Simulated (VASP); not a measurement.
# MnGe5 (P4/mmm) in VASP: single point with PBE

Aim: the single point of MnGe5 with PBE.

Program: VASP 6.6.1. These are calculated values, not measurements. Logs are shortened: lines on timing, memory, paths and dates and some standing lists are left out, and cuts for length are marked.

## Step 1: The cell of the first run

It takes space group P4/mmm (No. 123, tetragonal). Conventional cell: a = 4.301 Å, b = 4.301 Å, c = 6.223 Å, α = 90.00°, β = 90.00°, γ = 90.00°. Mn (site symmetry 4/mmm) has 8 Ge at 2.54 Å within 3.4 Å. Ge (site symmetry 2mm) has 2 Mn at 2.54 Å and 8 Ge at 2.72 to 3.50 Å within 3.6 Å. Ge (site symmetry 4/mmm) has 8 Ge at 2.77 Å within 3.7 Å.

## Step 2: Single point, PBE, collinear spin, ferromagnetic start

The input, INCAR:

```
ALGO = Normal
EDIFF = 1E-6
ENCUT = 500
GGA = PE
GGA_COMPAT = F
ISIF = 2
ISMEAR = 0
ISPIN = 2
LASPH = T
LCHARG = F
LMAXMIX = 4
LORBIT = 11
LREAL = F
LWAVE = F
MAGMOM = 4 0 0 0 0 0
NBANDS = 54
NELM = 200
PREC = Accurate
SIGMA = 0.2
```

The input, KPOINTS:

```
k-points
0
Gamma
  4 4 3
```

The input, POSCAR:

```
MnGe5
1.0
    4.3010246044      0.0000000000      0.0000000000
    0.0000000000      4.3010246044      0.0000000000
    0.0000000000      0.0000000000      6.2225894247
Mn Ge
1 5
Direct
    0.0000000000      0.0000000000      0.0000000000
    0.0000000000      0.5000000000      0.7813771626
    0.5000000000      0.5000000000      0.5000000000
    0.5000000000      0.0000000000      0.7813771626
    0.0000000000      0.5000000000      0.2186228374
    0.5000000000      0.0000000000      0.2186228374
```

Potentials or basis: VASP PAW PBE potentials, release 64 (Mn_pv, Ge_d).

Run with:

```bash
$ cat potpaw_PBE.64/Mn_pv/POTCAR potpaw_PBE.64/Ge_d/POTCAR > POTCAR
$ mpirun -np 1 vasp_std > vasp.out
```

OUTCAR:

```text
EDIFF = 1E-6
   ENCUT = 500
   GGA = PE
   ISIF = 2
   ISMEAR = 0
   ISPIN = 2
   LASPH = T
   LORBIT = 11
   LREAL = F
   NELM = 200
   PREC = Accurate

 ion  position               nearest neighbor table
   1  0.000  0.000  0.000-   2 2.54   4 2.54   5 2.54   6 2.54   2 2.54   5 2.54   4 2.54   6 2.54

   2  0.000  0.500  0.781-   1 2.54   1 2.54   5 2.72   3 2.77   3 2.77
   3  0.500  0.500  0.500-   2 2.77   4 2.77   5 2.77   6 2.77   4 2.77   6 2.77   2 2.77   5 2.77

   4  0.500  0.000  0.781-   1 2.54   1 2.54   6 2.72   3 2.77   3 2.77
   5  0.000  0.500  0.219-   1 2.54   1 2.54   2 2.72   3 2.77   3 2.77
   6  0.500  0.000  0.219-   1 2.54   1 2.54   4 2.72   3 2.77   3 2.77

  LATTYP: Found a simple tetragonal cell.
 ALAT       =     4.3010246044
 C/A-ratio  =     1.4467690834

  Lattice vectors:

 A1 = (   4.3010246044,   0.0000000000,   0.0000000000)
 A2 = (   0.0000000000,   4.3010246044,   0.0000000000)
 A3 = (   0.0000000000,   0.0000000000,   6.2225894247)

Analysis of symmetry for initial positions (statically):
=====================================================================
 Subroutine PRICEL returns:
 Original cell was already a primitive cell.

 Routine SETGRP: Setting up the symmetry group for a
 simple tetragonal supercell.

 Subroutine GETGRP returns: Found 16 space group operations
 (whereof 16 operations were pure point group operations)
 out of a pool of 16 trial point group operations.

The static configuration has the point symmetry D_4h.

Analysis of symmetry for dynamics (positions and initial velocities):
=====================================================================
 Subroutine PRICEL returns:
 Original cell was already a primitive cell.

 Routine SETGRP: Setting up the symmetry group for a
 simple tetragonal supercell.

 Subroutine GETGRP returns: Found 16 space group operations
 (whereof 16 operations were pure point group operations)
 out of a pool of 16 trial point group operations.

The dynamic configuration has the point symmetry D_4h.

Analysis of structural, dynamic, and magnetic symmetry:
=====================================================================
 Subroutine PRICEL returns:
 Original cell was already a primitive cell.

 Routine SETGRP: Setting up the symmetry group for a
 simple tetragonal supercell.

 Subroutine GETGRP returns: Found 16 space group operations
 (whereof 16 operations were pure point group operations)
 out of a pool of 16 trial point group operations.

The overall configuration has the point symmetry D_4h.

 Subroutine INISYM returns: Found 16 space group operations
 (whereof 16 operations are pure point group operations),
 and found     1 'primitive' translations

----------------------------------------------------------------------------------------

                                     Primitive cell

  volume of cell :     115.1105

  direct lattice vectors                    reciprocal lattice vectors
     4.301024604  0.000000000  0.000000000     0.232502739  0.000000000  0.000000000
     0.000000000  4.301024604  0.000000000     0.000000000  0.232502739  0.000000000
     0.000000000  0.000000000  6.222589425     0.000000000  0.000000000  0.160704802

  length of vectors
     4.301024604  4.301024604  6.222589425     0.232502739  0.232502739  0.160704802

  position of ions in fractional coordinates (direct lattice)
     0.000000000  0.000000000  0.000000000
     0.000000000  0.500000000  0.781377163
     0.500000000  0.500000000  0.500000000
     0.500000000  0.000000000  0.781377163
     0.000000000  0.500000000  0.218622837
     0.500000000  0.000000000  0.218622837

  ion indices of the primitive-cell ions
   primitive index   ion index
                 1           1
                 2           2
                 3           3
                 4           4
                 5           5
                 6           6

----------------------------------------------------------------------------------------

 KPOINTS: k-points

Automatic generation of k-mesh.
 Grid dimensions read from file:
 generate k-points for:    4    4    3

 Generating k-lattice:

  Cartesian coordinates                     Fractional coordinates (reciprocal lattice)
     0.058125685  0.000000000  0.000000000     0.250000000  0.000000000  0.000000000
     0.000000000  0.058125685  0.000000000     0.000000000  0.250000000  0.000000000
     0.000000000  0.000000000  0.053568267     0.000000000  0.000000000  0.333333333

  Length of vectors
     0.058125685  0.058125685  0.053568267

  Shift w.r.t. Gamma in fractional coordinates (k-lattice)
     0.000000000  0.000000000  0.000000000

 Subroutine IBZKPT returns following result:
 ===========================================

 Found     12 irreducible k-points:

 Following reciprocal coordinates:
            Coordinates               Weight
  0.000000  0.000000  0.000000      1.000000
  0.250000  0.000000  0.000000      4.000000
  0.500000  0.000000  0.000000      2.000000
  0.250000  0.250000  0.000000      4.000000
  0.500000  0.250000  0.000000      4.000000
  0.500000  0.500000  0.000000      1.000000
  0.000000  0.000000  0.333333      2.000000
  0.250000  0.000000  0.333333      8.000000
  0.500000  0.000000  0.333333      4.000000
  0.250000  0.250000  0.333333      8.000000
  0.500000  0.250000  0.333333      8.000000
  0.500000  0.500000  0.333333      2.000000
   k-points           NKPTS =     12   k-points in BZ     NKDIM =     12   number of bands    NBANDS=     54
   number of dos      NEDOS =    301   number of ions     NIONS =      6
   total plane-waves  NPLWV =  49152
   dimension x,y,z NGX =    32 NGY =   32 NGZ =   48
   dimension x,y,z NGXF=    64 NGYF=   64 NGZF=   96
   ions per type =               1   5
   NGX,Y,Z   is equivalent  to a cutoff of  12.37, 12.37, 12.82 a.u.
   NGXF,Y,Z  is equivalent  to a cutoff of  24.74, 24.74, 25.65 a.u.
 SYSTEM =  unknown system
   PREC   = accura    normal or accurate (medium, high low for compatibility)
   ISTART =      0    job   : 0-new  1-cont  2-samecut
   ICHARG =      2    charge: 1-file 2-atom 10-const
   ISPIN  =      2    spin polarized calculation?
   LNONCOLLINEAR =      F non collinear calculations
   LSORBIT =      F    spin-orbit coupling
   LASPH  =      T    aspherical Exc in radial PAW
   ENCUT  =  500.0 eV  36.75 Ry    6.06 a.u.   7.84  7.84 11.35*2*pi/ulx,y,z
   NELM   =    200;   NELMIN=  2; NELMDL= -5     # of ELM steps
   EDIFF  = 0.1E-05   stopping-criterion for ELM
   LREAL  =      F    real-space projection
   EDIFFG = 0.1E-04   stopping-criterion for IOM
   NSW    =      0    number of steps for IOM
   IBRION =     -1    ionic relax: 0-MD 1-quasi-New 2-CG
   NFREE  =      0    steps in history (QN), initial steepest desc. (CG)
   ISIF   =      2    stress and relaxation
   ISYM   =      2    0-nonsym 1-usesym 2-fastsym
   POTIM  = 0.5000    time-step for ionic-motion
   TEBEG  =    0.0;   TEEND  =   0.0 temperature during run
   PSTRESS=    0.0 pullay stress
   NELECT =      83.0000    total number of electrons
   NUPDOWN=      -1.0000    fix difference up-down
   EMIN   =  10.00;   EMAX   =-10.00  energy-range for DOS
   EFERMI =   0.00;   METHOD = LEGACY
   ISMEAR =     0;   SIGMA  =   0.20  broadening in eV -4-tet -1-fermi 0-gaus
   EFERMI_NEDOS =   21; number of points for ismear=-14 and -15
   IALGO  =     38    algorithm
   IMIX   =      4    mixing-type and parameters
     AMIX     =   0.40;   BMIX     =  1.00
     AMIX_MAG =   1.60;   BMIX_MAG =  1.00
  volume/ion in A,a.u.               =      19.19       129.47
  Fermi-wavevector in a.u.,A,eV,Ry     =   1.468011  2.774138 29.321305  2.155055
  Thomas-Fermi vector in A             =   2.583560
   LORBIT       =     11    0 simple, 1 ext, 2 COOP (PROOUT), +10 PAW based schemes
   GGA     = PE    functional components
   LHFCALC =     F    Hartree Fock is set to
   AEXX    =    0.0000 exact exchange contribution
   IVDW    =     0    specifies the selected vdW correction
   LEPSILON=     F    determine dielectric tensor
   LRPA    =     F    only Hartree local field effects (RPA)
 spin polarized calculation
 Gauss-broadening in eV      SIGMA  =   0.20
  energy-cutoff  :      500.00
  volume of cell :      115.11
 maximum number of plane-waves:      2932
 NGX is ok and might be reduce to    32

 number of electron      82.9999972 magnetization       2.0552542

 Free energy of the ion-electron system (eV)
  ---------------------------------------------------
  ext. energy  EPLUGINS =         0.00000000
  ---------------------------------------------------
  free energy    TOTEN  =       -30.57018037 eV

  energy without entropy =      -30.50450783  energy(sigma->0) =      -30.53734410

 E-fermi :   6.1165     XC(G=0): -10.8957

 val. band max:        6.1020004764   @ k =   0.5000   0.2500   0.3333
 cond. band min:       6.1560168323   @ k =   0.2500   0.2500   0.0000
 fundamental gap:      0.0540163559
 Fermi energy:         6.1165366323

 spin component 1

 k-point     1 :       0.0000    0.0000    0.0000
  band No.  band energies     occupation
      1     -42.9322      1.00000
      2     -42.6582      1.00000
      3     -42.6582      1.00000
      4     -18.6120      1.00000
      5     -18.6120      1.00000
      6     -18.6041      1.00000
[... 45 lines left out ...]
     52      12.3671      0.00000
     53      12.3671      0.00000

 k-point     2 :       0.2500    0.0000    0.0000
  band No.  band energies     occupation
      1     -42.9321      1.00000
      2     -42.6585      1.00000
      3     -42.6581      1.00000
      4     -18.6128      1.00000
      5     -18.6006      1.00000
      6     -18.5936      1.00000
[... 45 lines left out ...]
     52      11.6948      0.00000
     53      11.9358      0.00000
[... 502 lines left out ...]
     52      11.6191      0.00000
     53      13.5926      0.00000

 k-point    12 :       0.5000    0.5000    0.3333
  band No.  band energies     occupation
      1     -42.9319      1.00000
      2     -42.6588      1.00000
      3     -42.6588      1.00000
      4     -18.5979      1.00000
      5     -18.5931      1.00000
      6     -18.5931      1.00000
[... 45 lines left out ...]
     52      13.4179      0.00000
     53      13.7796      0.00000
 Fermi energy:         6.1165366323

 spin component 2

 k-point     1 :       0.0000    0.0000    0.0000
  band No.  band energies     occupation
      1     -40.5445      1.00000
      2     -40.5445      1.00000
      3     -40.4318      1.00000
      4     -18.6128      1.00000
      5     -18.6128      1.00000
      6     -18.6047      1.00000
[... 45 lines left out ...]
     52      12.5715      0.00000
     53      12.5715      0.00000

 k-point     2 :       0.2500    0.0000    0.0000
  band No.  band energies     occupation
      1     -40.5449      1.00000
      2     -40.5445      1.00000
      3     -40.4317      1.00000
      4     -18.6137      1.00000
      5     -18.6020      1.00000
      6     -18.5950      1.00000
[... 45 lines left out ...]
     52      11.8545      0.00000
     53      11.9389      0.00000
[... 502 lines left out ...]
     52      11.9069      0.00000
     53      13.5637      0.00000

 k-point    12 :       0.5000    0.5000    0.3333
  band No.  band energies     occupation
      1     -40.5454      1.00000
      2     -40.5454      1.00000
      3     -40.4314      1.00000
      4     -18.6022      1.00000
      5     -18.5955      1.00000
      6     -18.5955      1.00000
[... 45 lines left out ...]
     52      13.6307      0.00000
     53      14.0541      0.00000
 [bands above 53 left out]

------------------------ aborting loop because EDIFF is reached ----------------------------------------

  FORCE on cell =-STRESS in cart. coord.  units (eV):
  Direction    XX          YY          ZZ          XY          YZ          ZX
  --------------------------------------------------------------------------------------
  -------------------------------------------------------------------------------------
  Total       -0.3742916     -0.3742916     -0.0249318      0.0000000      0.0000000      0.0000000
  in kB       -5.2096160     -5.2096160     -0.3470151      0.0000000      0.0000000      0.0000000
  external PRESSURE =      -3.5887490 kB  Pullay stress =       0.0000000 kB

 VOLUME and BASIS-vectors are now :
 -----------------------------------------------------------------------------
  energy-cutoff  :      500.00
  volume of cell :      115.11
      direct lattice vectors                 reciprocal lattice vectors
     4.301024604  0.000000000  0.000000000     0.232502739  0.000000000  0.000000000
     0.000000000  4.301024604  0.000000000     0.000000000  0.232502739  0.000000000
     0.000000000  0.000000000  6.222589425     0.000000000  0.000000000  0.160704802

 POSITION                                       TOTAL-FORCE (eV/Angst)
 -----------------------------------------------------------------------------------
      0.00000      0.00000      0.00000         0.000000     -0.000000     -0.000000
      0.00000      2.15051      4.86219         0.000000      0.000000     -0.075462
      2.15051      2.15051      3.11129         0.000000     -0.000000     -0.000000
      2.15051      0.00000      4.86219        -0.000000     -0.000000     -0.075462
      0.00000      2.15051      1.36040        -0.000000      0.000000      0.075462
      2.15051      0.00000      1.36040         0.000000     -0.000000      0.075462
 -----------------------------------------------------------------------------------
    total drift:                                0.000000      0.000000     -0.000000

  FREE ENERGIE OF THE ION-ELECTRON SYSTEM (eV)
  ---------------------------------------------------
  free  energy   TOTEN  =       -30.5701803727 eV

  energy  without entropy=      -30.5045078310  energy(sigma->0) =      -30.53734410

 total charge

# of ion       s       p       d       tot
------------------------------------------
    1        0.312   6.290   5.185  11.787
    2        1.214   1.018  10.033  12.264
    3        1.187   1.045  10.028  12.260
    4        1.214   1.018  10.033  12.264
    5        1.214   1.018  10.033  12.264
    6        1.214   1.018  10.033  12.264
--------------------------------------------------
tot          6.354  11.407  55.344  73.105

 magnetization (x)

# of ion       s       p       d       tot
------------------------------------------
    1        0.017   0.026   2.108   2.150
    2        0.009  -0.036   0.001  -0.026
    3       -0.019   0.015   0.000  -0.004
    4        0.009  -0.036   0.001  -0.026
    5        0.009  -0.036   0.001  -0.026
    6        0.009  -0.036   0.001  -0.026
--------------------------------------------------
tot          0.032  -0.101   2.112   2.043
```

Wall time 2.3 min (1 thread of Oxide Virtual Turin-like, shared host); peak memory 0.27 GiB.

Results:

* Free energy: -30.5702 eV
* Pressure: -0.4 GPa
* Largest force: 0.075 eV/Å
* Net moment: 2.06 μB per cell
* Site moments: Mn +2.15; Ge -0.03, -0.00 (each value once) μB
* Valence electrons inside the program's atomic spheres: Mn 11.79; Ge 12.26

Forces in eV/Å, atoms in the order of the input:
```
Mn   0.000  0.000  0.000
Ge   0.000  0.000 -0.075
Ge   0.000  0.000  0.000
Ge   0.000  0.000 -0.075
Ge   0.000  0.000  0.075
Ge   0.000  0.000  0.075
```

Levels at points of the mesh, in eV from the Fermi level:
Spin up:
```csv
k point,band 41,band 42,band 43,band 44,band 45,band 46
"(0.00, 0.00, 0.00)",0.22,0.63,0.88,0.88,0.96,0.96
"(0.50, 0.00, 0.00)",-1.15,-1.04,0.63,0.98,1.46,1.60
"(0.50, 0.50, 0.00)",-1.89,-0.97,-0.97,0.12,2.63,5.36
```
Spin down:
| k point | band 38 | band 39 | band 40 | band 41 | band 42 | band 43 |
| --- | --- | --- | --- | --- | --- | --- |
| (0.00, 0.00, 0.00) | -1.62 | -1.54 | 0.28 | 0.73 | 1.03 | 1.03 |
| (0.50, 0.00, 0.00) | -1.38 | -1.12 | -0.81 | 0.35 | 0.40 | 0.92 |
| (0.50, 0.50, 0.00) | -2.97 | -2.90 | -0.66 | 0.32 | 0.56 | 0.56 |

Caveat: the k points lie up to 0.37 Å⁻¹ apart.
